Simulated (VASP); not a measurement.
Here is a VASP 6.6.1 calculation.

The input POSCAR:

```
SiO2
1.0
    0.0000000000      2.3493018701      2.3493018701
    2.3493018701      0.0000000000      2.3493018701
    2.3493018701      2.3493018701      0.0000000000
Si O
1 2
Direct
    0.0000000000      0.0000000000      0.0000000000
    0.2500000000      0.2500000000      0.2500000000
    0.7500000000      0.7500000000      0.7500000000
```

Contents of INCAR.step1:

```
SYSTEM = SiO2
PREC = Accurate
ENCUT = 520
EDIFF = 1E-5
ISMEAR = 0
SIGMA = 0.01
LREAL = .False.
LASPH = .True.
NELM = 100
ALGO = Normal
ISIF = 2
LWAVE = .True.
LCHARG = .False.
NBANDS = 15
GGA = PE
```

File INCAR.step2:

```
SYSTEM = SiO2
PREC = Accurate
ENCUT = 520
EDIFF = 1E-7
ISMEAR = 0
SIGMA = 0.01
LREAL = .False.
LASPH = .True.
NELM = 100
ALGO = Normal
ISIF = 2
LWAVE = .False.
LCHARG = .False.
GGA = PE
LHFCALC = .True.
HFSCREEN = 0.2079
PRECFOCK = Normal
NBANDS = 15
ISTART = 1
```

Contents of KPOINTS:

```
regular mesh
0
Gamma
  6 6 6
  0 0 0
```

Potentials or basis: VASP PAW PBE potentials, release 64 (Si, O).

Run with:

```console
$ cat potpaw_PBE.64/Si/POTCAR potpaw_PBE.64/O/POTCAR > POTCAR
$ cp INCAR.step1 INCAR
$ mpirun -np 1 vasp_std > vasp.out
$ cp INCAR.step2 INCAR
$ mpirun -np 1 vasp_std > vasp.out
```

(1) Estimate the band gap on the k mesh.

(2) Predict the pressure.

Results:

(1) 2.15 eV (least direct gap 3.32 eV).

(2) -30.5 GPa.

Caveat: the cell differs from its parent crystal (strain +3.8%); the cell stands under tension; the structure was generated, so it needn't be the stable form of SiO2; the PAW data sets were made with another functional, which shifts forces and pressure a little.

The HSE06 single point behind this (3 atoms in its input) needed 16 min of wall time on one MPI rank of Intel Xeon Platinum 8488C (Sapphire Rapids). The host was shared with other jobs, which can slow a run.
